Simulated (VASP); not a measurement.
Nb: single point with RPBE

The system is Nb.

```
Nb
1.0
     0.00000    2.12242    2.12242
     2.12242    0.00000    2.12242
     2.12242    2.12242    0.00000
Nb
1
Direct
  0.00000 0.00000 0.00000
```

This isn't the form of Nb at room conditions, which is bcc.

```
Program             : VASP 6.6.1
Task                : single point
Functional          : RPBE
Potentials or basis : VASP PAW PBE potentials, release 64 (Nb_sv)
Cutoff              : 500 eV
k mesh              : 13 × 13 × 13
Occupations         : fermi-dirac, width 0.1 eV
Spin                : no spin polarisation
```

```json
{
 "Pressure": "-0.3 GPa",
 "Band gap on the k mesh": "zero (an odd number of electrons rules out a gap without spin polarisation)"
}
```

Levels at points of the mesh, in eV from the Fermi level:
| k point | band 4 | band 5 | band 6 | band 7 | band 8 | band 9 |
| --- | --- | --- | --- | --- | --- | --- |
| (0.00, 0.00, 0.00) | -30.26 | -6.16 | 0.12 | 0.12 | 0.12 | 2.65 |

Run time: 15 s on 1 thread of Intel Xeon 8481C, on a shared host, peak memory 0.15 GiB.

Caveat: the PAW data sets were made with another functional, which shifts forces and pressure a little.
